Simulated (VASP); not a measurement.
# W2N3 (P6_3/mmc) in VASP: a series of runs, part 2 of 2

VASP 6.6.1.

## 3. Single point, PBE+D3(BJ) (strain +0.000 along x and y, +0.080 along z)

INCAR

```
SYSTEM = W2N3
PREC     = Accurate       ! precision mode
ENCUT    = 520            ! plane-wave cutoff, eV
EDIFF    = 1E-6           ! SCF threshold, eV
ISMEAR   = 0              ! smearing method
SIGMA    = 0.15           ! smearing width, eV
LREAL    = .False.        ! projectors in reciprocal space
LASPH    = .True.         ! aspherical terms in the spheres
NELM     = 80             ! most SCF steps
ALGO     = Normal         ! electronic algorithm
ISIF     = 2              ! what is computed and relaxed
LWAVE    = .False.        ! write WAVECAR
LCHARG   = .False.        ! write CHGCAR
GGA      = PE             ! functional
IVDW     = 12             ! dispersion correction
NBANDS   = 54             ! bands
```

KPOINTS

```
Automatic mesh
0
Gamma
  18 18 4
  0 0 0
```

POSCAR

```
W2N3
1.0
    2.8946962408      0.0000000000      0.0000000000
   -1.4473481204      2.5068804808      0.0000000000
    0.0000000000      0.0000000000     16.5289312668
W N
4 6
Direct
    0.6666666667      0.3333333333      0.1546446963
    0.3333333333      0.6666666667      0.8453553037
    0.3333333333      0.6666666667      0.6546446963
    0.6666666667      0.3333333333      0.3453553037
    0.6666666667      0.3333333333      0.9182231591
    0.3333333333      0.6666666667      0.0817768409
    0.3333333333      0.6666666667      0.4182231591
    0.6666666667      0.3333333333      0.5817768409
    0.6666666667      0.3333333333      0.7500000000
    0.3333333333      0.6666666667      0.2500000000
```

Potentials or basis: VASP PAW PBE potentials, release 64 (W_sv, N).

The run is started by

```
$ cat potpaw_PBE.64/W_sv/POTCAR potpaw_PBE.64/N/POTCAR > POTCAR
$ mpirun -np 1 vasp_std > vasp.out
```

OUTCAR:

```text
SYSTEM = W2N3
   PREC = Accurate
   ENCUT = 520
   EDIFF = 1E-6
   ISMEAR = 0
   LREAL = .False.
   LASPH = .True.
   NELM = 80
   ISIF = 2
   GGA = PE
   IVDW = 12
 IVDW          = 12

 ion  position               nearest neighbor table
   1  0.667  0.333  0.155-   6 2.06   6 2.06   6 2.06  10 2.30  10 2.30  10 2.30   4 3.15
   2  0.333  0.667  0.845-   5 2.06   5 2.06   5 2.06   9 2.30   9 2.30   9 2.30   3 3.15
   3  0.333  0.667  0.655-   8 2.06   8 2.06   8 2.06   9 2.30   9 2.30   9 2.30   2 3.15
   4  0.667  0.333  0.345-   7 2.06   7 2.06   7 2.06  10 2.30  10 2.30  10 2.30   1 3.15
   5  0.667  0.333  0.918-   2 2.06   2 2.06   2 2.06
   6  0.333  0.667  0.082-   1 2.06   1 2.06   1 2.06
[... 1597 lines left out ...]
  external pressure =     -170.81 kB  Pullay stress =        0.00 kB

 VOLUME and BASIS-vectors are now :
 -----------------------------------------------------------------------------
  energy-cutoff  :      520.00
  volume of cell :      119.94
      direct lattice vectors                 reciprocal lattice vectors
     2.894696241  0.000000000  0.000000000     0.345459391  0.199451072  0.000000000
    -1.447348120  2.506880481  0.000000000     0.000000000  0.398902145  0.000000000
     0.000000000  0.000000000 16.528931267     0.000000000  0.000000000  0.060499979

 POSITION                                       TOTAL-FORCE (eV/Angst)
 -----------------------------------------------------------------------------------
      1.44735      0.83563      2.55611        -0.000000     -0.000000      0.401490
     -0.00000      1.67125     13.97282         0.000000      0.000000     -0.401490
     -0.00000      1.67125     10.82058         0.000000      0.000000      0.401490
      1.44735      0.83563      5.70835        -0.000000      0.000000     -0.401490
      1.44735      0.83563     15.17725        -0.000000      0.000000     -2.047595
     -0.00000      1.67125      1.35168         0.000000     -0.000000      2.047595
     -0.00000      1.67125      6.91278         0.000000      0.000000     -2.047595
      1.44735      0.83563      9.61615        -0.000000      0.000000      2.047595
      1.44735      0.83563     12.39670         0.000000     -0.000000     -0.000000
     -0.00000      1.67125      4.13223        -0.000000      0.000000     -0.000000
 -----------------------------------------------------------------------------------
    total drift:                               -0.000000      0.000000     -0.000000

  FREE ENERGIE OF THE ION-ELECTRON SYSTEM (eV)
  ---------------------------------------------------
  free  energy   TOTEN  =      -105.1691579655 eV

  energy  without entropy=     -105.1240098167  energy(sigma->0) =     -105.14658389
```

OSZICAR:

```text
N       E                     dE             d eps       ncg     rms          rms(c)
DAV:   1     0.107092826518E+04    0.10709E+04   -0.49116E+04 12484   0.176E+03
DAV:   2    -0.234651382631E+02   -0.10944E+04   -0.10581E+04 12968   0.545E+02
DAV:   3    -0.117297677313E+03   -0.93833E+02   -0.91244E+02 14478   0.152E+02
DAV:   4    -0.120266954448E+03   -0.29693E+01   -0.29393E+01 14992   0.266E+01
DAV:   5    -0.120324930893E+03   -0.57976E-01   -0.57853E-01 14498   0.387E+00    0.608E+01
DAV:   6    -0.107341375560E+03    0.12984E+02   -0.15821E+02 15038   0.529E+01    0.212E+01
DAV:   7    -0.105187711513E+03    0.21537E+01   -0.95749E+01 15594   0.329E+01    0.195E+01
DAV:   8    -0.101992872105E+03    0.31948E+01   -0.16086E+01 15614   0.179E+01    0.411E+00
DAV:   9    -0.102025498770E+03   -0.32627E-01   -0.14910E+00 13822   0.550E+00    0.170E+00
DAV:  10    -0.102020195113E+03    0.53037E-02   -0.25486E-01 15370   0.218E+00    0.789E-01
DAV:  11    -0.102016141133E+03    0.40540E-02   -0.25760E-02 15136   0.808E-01    0.265E-01
DAV:  12    -0.102016570462E+03   -0.42933E-03   -0.44113E-03 14900   0.357E-01    0.151E-01
DAV:  13    -0.102016330459E+03    0.24000E-03   -0.16305E-03 16068   0.170E-01    0.322E-02
DAV:  14    -0.102016338224E+03   -0.77650E-05   -0.13973E-04 13698   0.521E-02    0.185E-02
DAV:  15    -0.102016336820E+03    0.14043E-05   -0.11627E-05 13392   0.191E-02    0.700E-03
DAV:  16    -0.102016335692E+03    0.11282E-05   -0.31707E-06 10506   0.868E-03    0.201E-03
DAV:  17    -0.102016335613E+03    0.79166E-07   -0.62324E-07  7794   0.456E-03
   1 F= -.10516916E+03 E0= -.10514658E+03  d E =-.451481E-01
```

stdout:

```text
POSCAR found type information on POSCAR W N
 POSCAR found :  2 types and      10 ions
 scaLAPACK will be used
 LDA part: xc-table for (Slater+PW92), standard interpolation
 POSCAR, INCAR and KPOINTS ok, starting setup
 FFT: planning ... GRIDC
 FFT: planning ... GRID_SOFT
 FFT: planning ... GRID
 WAVECAR not read
 entering main loop
```

Run time: 20 min. Hardware: 1 thread of Intel Xeon Platinum 8259CL at 2.50GHz (Skylake/Cascade Lake), shared host; peak memory 0.62 GiB.

What came out:

| Item | Value |
| --- | --- |
| Free energy | -105.1692 eV |
| Pressure | -17.1 GPa |
| Largest force | 2.048 eV/Å |
| Band gap on the k mesh | zero (bands 43 and 44 overlap by 1.46 eV) |
| Dispersion energy per atom | -0.315 eV |

Forces on the atoms (eV/Å):
```
W    0.000  0.000  0.401
W    0.000  0.000 -0.401
W    0.000  0.000  0.401
W    0.000  0.000 -0.401
N    0.000  0.000 -2.048
N    0.000  0.000  2.048
N    0.000  0.000 -2.048
N    0.000  0.000  2.048
N    0.000  0.000  0.000
N    0.000  0.000  0.000
```

Caveat: the cell differs from its parent crystal (strain +0.000 along x and y, +0.080 along z); the stress differs along the axes, from -36 to -8 GPa; spin-orbit coupling is left out, which moves the levels of the heavy elements; forces of over 1 eV/Å act on the atoms, so gaps and moduli don't describe the material at rest.
